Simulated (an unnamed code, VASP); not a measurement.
# Hf19Cl4O36: VASP beside the unnamed code

```
Hf O Cl
1.0
    10.77631    0.00000    0.00000
     5.38815    9.33256    0.00000
     0.00000    0.00000   19.89941
Hf O Cl
19 36 4
Direct
  0.88889 0.22222 0.16248
  0.22222 0.22222 0.16248
  0.55556 0.22222 0.16248
  0.88889 0.55556 0.16248
  0.22222 0.55556 0.16248
  0.55556 0.55556 0.16248
  0.88889 0.88889 0.16248
  0.22222 0.88889 0.16248
  0.55556 0.88889 0.16248
  0.99699 0.00166 0.30515
  0.33435 0.00326 0.30475
  0.66668 0.99941 0.30521
  0.99964 0.33424 0.30449
  0.33220 0.32960 0.30514
  0.67321 0.32814 0.30461
  0.00005 0.66568 0.30513
  0.32515 0.68481 0.30431
  0.66756 0.66651 0.30543
  0.45730 0.40263 0.47104
  0.10707 0.44469 0.34002
  0.45728 0.40387 0.36378
  0.78103 0.44316 0.34172
  0.10943 0.78117 0.34390
  0.44176 0.78696 0.33962
  0.77851 0.77548 0.34465
  0.11067 0.11138 0.34277
  0.44263 0.10867 0.34196
  0.78269 0.10881 0.34158
  0.00000 0.00000 0.19933
  0.33333 0.00000 0.19933
  0.66667 0.00000 0.19933
  0.00000 0.33333 0.19933
  0.33333 0.33333 0.19933
  0.66667 0.33333 0.19933
  0.00000 0.66667 0.19933
  0.33333 0.66667 0.19933
  0.66667 0.66667 0.19933
  0.88800 0.22251 0.26711
  0.22197 0.22269 0.26703
  0.55459 0.22484 0.26737
  0.88659 0.55847 0.26678
  0.23388 0.55221 0.27112
  0.54720 0.55024 0.27196
  0.88828 0.88719 0.26757
  0.22036 0.88960 0.26699
  0.55939 0.88838 0.26693
  0.77778 0.77778 0.12563
  0.11111 0.77778 0.12563
  0.44444 0.77778 0.12563
  0.77778 0.11111 0.12563
  0.11111 0.11111 0.12563
  0.44444 0.11111 0.12563
  0.77778 0.44444 0.12563
  0.11111 0.44444 0.12563
  0.44444 0.44444 0.12563
  0.21132 0.48350 0.47630
  0.60438 0.14878 0.47019
  0.51796 0.58717 0.45494
  0.49204 0.41260 0.58845
```

Alike in both runs: task single point; functional PBEsol; k mesh 1 × 1 × 1; occupations gaussian, width 0.03 eV; no spin polarisation.

|  | VASP | unnamed code |
| --- | --- | --- |
| version | VASP 6.6.1 | unnamed code |
| potentials or method | VASP PAW PBE potentials, release 64 (Hf_pv, O, Cl) | scalar-relativistic, plane waves, PAW |
| plane-wave cutoff (eV) | 520 | 420 |
| valence electrons in the cell | 434 | 738 |

VASP gave:

```
rms of the force components (eV/Å) : 0.228
```

Problem. Which values does the unnamed code return?

Solution. rms of the force components (eV/Å): 0.191.

VASP's potentials were made for PBE, not for PBEsol. VASP's potentials hold 434 valence electrons a cell and the unnamed code's 738, so a difference there can come from the potentials and not from the codes.

Spin-orbit coupling is off throughout.

Time and hardware:

- unnamed code: 7.1 s of wall time on 1 NVIDIA H100 GPU, with 5 threads of an AMD EPYC 7R13 (Zen 3).

Each time is that of a single run on a shared host, so it is rough. A time includes anything else that the run computed. The unnamed code was a development build. These times show the scale of the cost.
